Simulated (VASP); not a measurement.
# Mg3S2 (P4mm) in VASP: single point with PBE

Aim: the single point of Mg3S2 with PBE.

Everything below comes from runs of VASP 6.6.1. Logs are shortened: lines on timing, memory, paths and dates and some standing lists are left out, and cuts for length are marked.

**1. The cell of the first run**

It takes space group P4mm (No. 99, tetragonal). Conventional cell: a = 4.535 Å, b = 4.535 Å, c = 6.676 Å, α = 90.00°, β = 90.00°, γ = 90.00°. Mg (site symmetry 2mm) has 4 S at 2.45 to 2.61 Å and 4 Mg at 3.21 Å within 3.3 Å. Within 3.7 Å of Mg (site symmetry 4mm) lie 5 S at 2.65 to 3.69 Å and 4 Mg at 3.56 Å. Within 3.4 Å of S (site symmetry 4mm) lie 5 Mg at 2.61 to 2.65 Å. Within 3.2 Å of S (site symmetry 4mm) lie 4 Mg at 2.45 Å.

The cell was generated, and may not be a known phase.

**2. Single point, PBE**

The input, INCAR:

```
SYSTEM = Mg3S2
PREC = Accurate ; ENCUT = 600
EDIFF = 1E-6 ; ISMEAR = 0
SIGMA = 0.2 ; LREAL = .FALSE.
LASPH = .TRUE. ; NELM = 120
ALGO = Normal ; ISIF = 2
LWAVE = .FALSE. ; LCHARG = .TRUE.
GGA = PE ; LELF = .TRUE.
LVHAR = .TRUE. ; NBANDS = 17
GGA_COMPAT = .FALSE.
```

The input, KPOINTS:

```
regular mesh
0
G
  4 4 3
  0 0 0
```

The input, POSCAR:

```
Mg3S2
1.0
    4.5346089148      0.0000000000      0.0000000000
    0.0000000000      4.5346089148      0.0000000000
    0.0000000000      0.0000000000      6.6759978465
Mg S
3 2
Direct
    0.5000000000      0.0000000000      0.9826514528
    0.0000000000      0.5000000000      0.9826514528
    0.0000000000      0.0000000000      0.3934707582
    0.0000000000      0.0000000000      0.7904573024
    0.5000000000      0.5000000000      0.1207689538
```

Potentials or basis: VASP PAW PBE potentials, release 64 (Mg, S).

Command:

```bash
> cat potpaw_PBE.64/Mg/POTCAR potpaw_PBE.64/S/POTCAR > POTCAR
> mpirun -np 1 vasp_std > vasp.out
```

OUTCAR:

```text
SYSTEM = Mg3S2
   PREC = Accurate
   ENCUT = 600
   EDIFF = 1E-6
   ISMEAR = 0
   LREAL = .FALSE.
   LASPH = .TRUE.
   NELM = 120
   ISIF = 2
   GGA = PE

 ion  position               nearest neighbor table
   1  0.500  0.000  0.983-   5 2.45   5 2.45   4 2.61   4 2.61   2 3.21   2 3.21   2 3.21   2 3.21
                             3 3.56   3 3.56
   2  0.000  0.500  0.983-   5 2.45   5 2.45   4 2.61   4 2.61   1 3.21   1 3.21   1 3.21   1 3.21
                             3 3.56   3 3.56
   3  0.000  0.000  0.393-   4 2.65   2 3.56   1 3.56   2 3.56   1 3.56
   4  0.000  0.000  0.790-   1 2.61   2 2.61   2 2.61   1 2.61   3 2.65
   5  0.500  0.500  0.121-   1 2.45   2 2.45   1 2.45   2 2.45

  LATTYP: Found a simple tetragonal cell.
 ALAT       =     4.5346089148
 C/A-ratio  =     1.4722323296

  Lattice vectors:

 A1 = (   4.5346089148,   0.0000000000,   0.0000000000)
 A2 = (   0.0000000000,   4.5346089148,   0.0000000000)
 A3 = (   0.0000000000,   0.0000000000,   6.6759978465)

Analysis of symmetry for initial positions (statically):
=====================================================================
 Subroutine PRICEL returns:
 Original cell was already a primitive cell.

 Routine SETGRP: Setting up the symmetry group for a
 simple tetragonal supercell.

 Subroutine GETGRP returns: Found  8 space group operations
 (whereof  8 operations were pure point group operations)
 out of a pool of 16 trial point group operations.

The static configuration has the point symmetry C_4v.

Analysis of symmetry for dynamics (positions and initial velocities):
=====================================================================
 Subroutine PRICEL returns:
 Original cell was already a primitive cell.

 Routine SETGRP: Setting up the symmetry group for a
 simple tetragonal supercell.

 Subroutine GETGRP returns: Found  8 space group operations
 (whereof  8 operations were pure point group operations)
 out of a pool of 16 trial point group operations.

The dynamic configuration has the point symmetry C_4v.

 Subroutine INISYM returns: Found  8 space group operations
 (whereof  8 operations are pure point group operations),
 and found     1 'primitive' translations

----------------------------------------------------------------------------------------

                                     Primitive cell

  volume of cell :     137.2764

  direct lattice vectors                    reciprocal lattice vectors
     4.534608915  0.000000000  0.000000000     0.220526184  0.000000000  0.000000000
     0.000000000  4.534608915  0.000000000     0.000000000  0.220526184  0.000000000
     0.000000000  0.000000000  6.675997846     0.000000000  0.000000000  0.149790342

  length of vectors
     4.534608915  4.534608915  6.675997846     0.220526184  0.220526184  0.149790342

  position of ions in fractional coordinates (direct lattice)
     0.500000000  0.000000000  0.982651453
     0.000000000  0.500000000  0.982651453
     0.000000000  0.000000000  0.393470758
     0.000000000  0.000000000  0.790457302
     0.500000000  0.500000000  0.120768954

  ion indices of the primitive-cell ions
   primitive index   ion index
                 1           1
                 2           2
                 3           3
                 4           4
                 5           5

----------------------------------------------------------------------------------------

 KPOINTS: regular mesh

Automatic generation of k-mesh.
 Grid dimensions read from file:
 generate k-points for:    4    4    3

 Generating k-lattice:

  Cartesian coordinates                     Fractional coordinates (reciprocal lattice)
     0.055131546  0.000000000  0.000000000     0.250000000  0.000000000  0.000000000
     0.000000000  0.055131546  0.000000000     0.000000000  0.250000000  0.000000000
     0.000000000  0.000000000  0.049930114     0.000000000  0.000000000  0.333333333

  Length of vectors
     0.055131546  0.055131546  0.049930114

  Shift w.r.t. Gamma in fractional coordinates (k-lattice)
     0.000000000  0.000000000  0.000000000

 Subroutine IBZKPT returns following result:
 ===========================================

 Found     12 irreducible k-points:

 Following reciprocal coordinates:
            Coordinates               Weight
  0.000000  0.000000  0.000000      1.000000
  0.250000  0.000000  0.000000      4.000000
  0.500000  0.000000  0.000000      2.000000
  0.250000  0.250000  0.000000      4.000000
  0.500000  0.250000  0.000000      4.000000
  0.500000  0.500000  0.000000      1.000000
  0.000000  0.000000  0.333333      2.000000
  0.250000  0.000000  0.333333      8.000000
  0.500000  0.000000  0.333333      4.000000
  0.250000  0.250000  0.333333      8.000000
  0.500000  0.250000  0.333333      8.000000
  0.500000  0.500000  0.333333      2.000000
   k-points           NKPTS =     12   k-points in BZ     NKDIM =     12   number of bands    NBANDS=     17
   number of dos      NEDOS =    301   number of ions     NIONS =      5
   total plane-waves  NPLWV =  69984
   dimension x,y,z NGX =    36 NGY =   36 NGZ =   54
   dimension x,y,z NGXF=    72 NGYF=   72 NGZF=  108
   ions per type =               3   2
   NGX,Y,Z   is equivalent  to a cutoff of  13.20, 13.20, 13.45 a.u.
   NGXF,Y,Z  is equivalent  to a cutoff of  26.40, 26.40, 26.89 a.u.
 SYSTEM =  Mg3S2
   PREC   = accura    normal or accurate (medium, high low for compatibility)
   ISTART =      0    job   : 0-new  1-cont  2-samecut
   ICHARG =      2    charge: 1-file 2-atom 10-const
   ISPIN  =      1    spin polarized calculation?
   LNONCOLLINEAR =      F non collinear calculations
   LSORBIT =      F    spin-orbit coupling
   LASPH  =      T    aspherical Exc in radial PAW
   ENCUT  =  600.0 eV  44.10 Ry    6.64 a.u.   9.06  9.06 13.33*2*pi/ulx,y,z
   NELM   =    120;   NELMIN=  2; NELMDL= -5     # of ELM steps
   EDIFF  = 0.1E-05   stopping-criterion for ELM
   LREAL  =      F    real-space projection
[... 7 lines left out ...]
   TEBEG  =    0.0;   TEEND  =   0.0 temperature during run
   PSTRESS=    0.0 pullay stress
   NELECT =      18.0000    total number of electrons
   NUPDOWN=      -1.0000    fix difference up-down
   EMIN   =  10.00;   EMAX   =-10.00  energy-range for DOS
   EFERMI =   0.00;   METHOD = LEGACY
   ISMEAR =     0;   SIGMA  =   0.20  broadening in eV -4-tet -1-fermi 0-gaus
   EFERMI_NEDOS =   21; number of points for ismear=-14 and -15
   IALGO  =     38    algorithm
   IMIX   =      4    mixing-type and parameters
     AMIX     =   0.40;   BMIX     =  1.00
     AMIX_MAG =   1.60;   BMIX_MAG =  1.00
  volume/ion in A,a.u.               =      27.46       185.28
  Fermi-wavevector in a.u.,A,eV,Ry     =   0.831701  1.571686  9.411503  0.691726
  Thomas-Fermi vector in A             =   1.944632
   LORBIT       =      0    0 simple, 1 ext, 2 COOP (PROOUT), +10 PAW based schemes
   GGA     = PE    functional components
   LHFCALC =     F    Hartree Fock is set to
   AEXX    =    0.0000 exact exchange contribution
   IVDW    =     0    specifies the selected vdW correction
   LEPSILON=     F    determine dielectric tensor
   LRPA    =     F    only Hartree local field effects (RPA)
 non-spin polarized calculation
 Gauss-broadening in eV      SIGMA  =   0.20
  energy-cutoff  :      600.00
  volume of cell :      137.28
 maximum number of plane-waves:      4616
   NGX = 19   NGY = 19   NGZ = 27

 number of electron      17.9999999 magnetization

 Free energy of the ion-electron system (eV)
  ---------------------------------------------------
  ext. energy  EPLUGINS =         0.00000000
  ---------------------------------------------------
  free energy    TOTEN  =       -16.53445865 eV

  energy without entropy =      -16.53265984  energy(sigma->0) =      -16.53355924

 E-fermi :   2.7496     XC(G=0):  -7.5900

 val. band max:        2.3945449185   @ k =   0.5000   0.2500   0.3333
 cond. band min:       3.0603671450   @ k =   0.5000   0.0000   0.3333
 fundamental gap:      0.6658222266
 Fermi energy:         2.7496140896

 k-point     1 :       0.0000    0.0000    0.0000
  band No.  band energies     occupation
      1     -11.4269      2.00000
      2     -10.6351      2.00000
      3      -2.3812      2.00000
      4      -2.1489      2.00000
      5      -2.1489      2.00000
      6      -1.1488      2.00000
[... 9 lines left out ...]
     16       7.6022      0.00000
     17       7.9495      0.00000

 k-point     2 :       0.2500    0.0000    0.0000
  band No.  band energies     occupation
      1     -11.2746      2.00000
      2     -10.6975      2.00000
      3      -2.8878      2.00000
      4      -2.3427      2.00000
      5      -1.9464      2.00000
      6      -1.4334      2.00000
[... 9 lines left out ...]
     16       6.9962      0.00000
     17       7.3777      0.00000

 k-point     3 :       0.5000    0.0000    0.0000
  band No.  band energies     occupation
      1     -10.9915      2.00000
      2     -10.8898      2.00000
      3      -3.3040      2.00000
      4      -2.6475      2.00000
      5      -1.5858      2.00000
      6      -1.4683      2.00000
[... 9 lines left out ...]
     16       7.4197      0.00000
     17       7.6648      0.00000

 k-point     4 :       0.2500    0.2500    0.0000
  band No.  band energies     occupation
      1     -11.1463      2.00000
      2     -10.7234      2.00000
      3      -2.8666      2.00000
      4      -2.8249      2.00000
      5      -2.0765      2.00000
      6      -1.6487      2.00000
[... 9 lines left out ...]
     16       6.8617      0.00000
     17       7.4178      0.00000
[... 103 lines left out ...]
      1     -11.1369      2.00000
      2     -10.7307      2.00000
      3      -2.9739      2.00000
      4      -2.8339      2.00000
      5      -2.2136      2.00000
      6      -1.3538      2.00000
[... 9 lines left out ...]
     16       7.3192      0.00000
     17       7.4105      0.00000

 k-point    11 :       0.5000    0.2500    0.3333
  band No.  band energies     occupation
      1     -10.9267      2.00000
      2     -10.8341      2.00000
      3      -3.3723      2.00000
      4      -2.9818      2.00000
      5      -1.8788      2.00000
      6      -1.7699      2.00000
[... 9 lines left out ...]
     16       7.3386      0.00000
     17       7.4196      0.00000

 k-point    12 :       0.5000    0.5000    0.3333
  band No.  band energies     occupation
      1     -10.8601      2.00000
      2     -10.7800      2.00000
      3      -3.3658      2.00000
      4      -3.3658      2.00000
      5      -1.9866      2.00000
      6      -1.3525      2.00000
[... 9 lines left out ...]
     16       8.0580      0.00000
     17       8.3364      0.00000

------------------------ aborting loop because EDIFF is reached ----------------------------------------

  FORCE on cell =-STRESS in cart. coord.  units (eV):
  Direction    XX          YY          ZZ          XY          YZ          ZX
  --------------------------------------------------------------------------------------
  -------------------------------------------------------------------------------------
  Total        0.2238647      0.2238647      0.2113375      0.0000000      0.0000000      0.0000000
  in kB        2.6127648      2.6127648      2.4665579      0.0000000      0.0000000      0.0000000
  external PRESSURE =       2.5640292 kB  Pullay stress =       0.0000000 kB

 VOLUME and BASIS-vectors are now :
 -----------------------------------------------------------------------------
  energy-cutoff  :      600.00
  volume of cell :      137.28
      direct lattice vectors                 reciprocal lattice vectors
     4.534608915  0.000000000  0.000000000     0.220526184  0.000000000  0.000000000
     0.000000000  4.534608915  0.000000000     0.000000000  0.220526184  0.000000000
     0.000000000  0.000000000  6.675997846     0.000000000  0.000000000  0.149790342

 POSITION                                       TOTAL-FORCE (eV/Angst)
 -----------------------------------------------------------------------------------
      2.26730      0.00000      6.56018         0.000000      0.000000     -0.046711
      0.00000      2.26730      6.56018        -0.000000      0.000000     -0.046711
      0.00000      0.00000      2.62681        -0.000000      0.000000      0.024169
      0.00000      0.00000      5.27709        -0.000000      0.000000      0.031914
      2.26730      2.26730      0.80625        -0.000000     -0.000000      0.037340
 -----------------------------------------------------------------------------------
    total drift:                                0.000000      0.000000     -0.000071

  FREE ENERGIE OF THE ION-ELECTRON SYSTEM (eV)
  ---------------------------------------------------
  free  energy   TOTEN  =       -16.5344586481 eV

  energy  without entropy=      -16.5326598383  energy(sigma->0) =      -16.53355924
```

Wall time 28 s (1 thread of Intel Xeon 8481C, shared host); peak memory 0.24 GiB.

Results:

```yaml
Free_energy: -16.5345 eV
Pressure: 0.3 GPa
Largest_force: 0.047 eV/Å
Band_gap_on_the_k_mesh: 0.67 eV (least direct gap 0.73 eV)
```

Forces on the atoms (eV/Å):
```
Mg   0.000  0.000 -0.047
Mg   0.000  0.000 -0.047
Mg   0.000  0.000  0.024
S    0.000  0.000  0.032
S    0.000  0.000  0.037
```

Levels at points of the mesh, in eV from the valence-band top:
```tsv
k point	band 7	band 8	band 9	band 10	band 11	band 12
(0.00, 0.00, 0.00)	-3.11	-3.11	-1.75	1.33	1.51	3.39
(0.50, 0.00, 0.00)	-3.60	-3.12	-0.15	1.24	2.19	2.25
(0.50, 0.50, 0.00)	-3.64	-3.44	-0.90	1.71	1.71	2.36
```

A k mesh can miss the band edges.
